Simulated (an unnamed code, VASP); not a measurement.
**One calculation of Zn4S, two programs**

The input INCAR:

```
PREC = Accurate
ENCUT = 600
EDIFF = 1E-6
ISMEAR = 0
SIGMA = 0.1
LREAL = F
LASPH = T
NELM = 60
ALGO = Normal
ISIF = 3
LWAVE = F
LCHARG = F
GGA = PE
IBRION = 2
NSW = 90
EDIFFG = -0.04
```

File KPOINTS:

```
Automatic mesh
0
Gamma
  4 4 4
```

The input POSCAR:

```
Zn4S
1.0
    4.2501895800      0.0000000000      0.0000000000
    0.0000000000      4.2501895800      0.0000000000
    0.0000000000      0.0000000000      4.2501895800
Zn S
4 1
Direct
    0.5000000000      0.5000000000      0.5000000000
    0.0000000000      0.5000000000      0.5000000000
    0.5000000000      0.0000000000      0.5000000000
    0.5000000000      0.5000000000      0.0000000000
    0.0000000000      0.0000000000      0.0000000000
```

Input for the unnamed code:

```yaml
crystal:
  lattice:
    - [4.25018958, 0.0, 0.0]
    - [0.0, 4.25018958, 0.0]
    - [0.0, 0.0, 4.25018958]
  atoms:
    - { symbol: Zn, position: [0.5, 0.5, 0.5] }
    - { symbol: Zn, position: [0.0, 0.5, 0.5] }
    - { symbol: Zn, position: [0.5, 0.0, 0.5] }
    - { symbol: Zn, position: [0.5, 0.5, 0.0] }
    - { symbol: S, position: [0.0, 0.0, 0.0] }
basis:
  ecutwfc: 420
kpoints:
  mp_grid: { grid: [4, 4, 4] }
hamiltonian:
  xc: pbe
scf:
  occupations: { method: gaussian, width: 0.1 }
  lower_state_search: "off"
output:
  forces: true
  stress: true
  eigenvalues: true
relax:
  adjacent_minimum: "off"
  f_tol: 0.04
  max_steps: 70
  cell: { stress_tol: 0.4 }
```

Change from the starting cell: species swapped into the Mn4N type (Pm-3m, No. 221).

Alike in both runs: task relaxation of cell and atoms; functional PBE; k mesh 4 × 4 × 4; occupations gaussian, width 0.1 eV; no spin polarisation.

```csv
,VASP,unnamed code
version,VASP 6.6.1,unnamed code
potentials or method,"VASP PAW PBE potentials, release 64 (Zn, S), cutoff 600 eV","scalar-relativistic, plane waves, PAW"
valence electrons in the cell,54,54
```

```csv
,VASP,unnamed code,unnamed code less VASP
"gap on the k mesh at the Fermi level, each at its own relaxed structure (eV)",none,none,-
relaxed volume (Å³/atom),20.90,20.89,-0.013
relaxed cell length with the largest relative difference (Å),4.710,4.709,-0.0010
```

A gap of «none» marks a metal or a gap that the smearing closes.

The k mesh is coarse, so the values compare programs but aren't converged. Noted on VASP's run: the volume moved by over 15 %.

How long it took:

- unnamed code: 20 s of wall time on 1 thread of an Intel Xeon at 2.7 GHz, started by `dft run input.yaml --threads 1 --pin off --max-ram 2560MiB --backend cpu --events-out ev --progress --plain --runs-dir out`.

Each time is that of a single run on a shared host, so it is rough. The unnamed code's time covers its whole relaxation, of 8 steps. The unnamed code was a development build. These times show the scale of the cost.
